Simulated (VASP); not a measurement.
Runs of VASP 6.6.1 on Sc. The structure is that of space group Pm-3m (No. 221), or close to it. The cells are those of the table. 

```tsv
task	cell	k mesh for the DOS	occupations for the DOS	gap on the mesh (eV)	pressure (GPa)
single point	a = 2.908 Å, 1 atom	-	-	none	2.3
single point	a = 3.027 Å, 1 atom	-	-	none	-1.8
single point	a = 2.938 Å, 1 atom	-	-	none	(a)
single point	a = 2.998 Å, 1 atom	-	-	none	-0.9
```

Alike in all rows: level PBE; potentials or basis VASP PAW PBE potentials, release 64 (Sc_sv); no spin polarisation; k mesh 12 × 12 × 12; cutoff (eV) 520; smearing fermi-dirac 0.05 eV.

Problem. Estimate the missing entries.

Solution. (a) 1.1.

A gap of «none» marks levels without a gap at the run's occupations.

Run times: 4 timed runs behind this (PBE single point) needed 7.2 to 11 s of wall time each, on one MPI rank of Intel Xeon 6975P-C. Launch command: `mpirun -np 1 vasp_std > vasp.out`. The hosts were shared, so the times are rough.
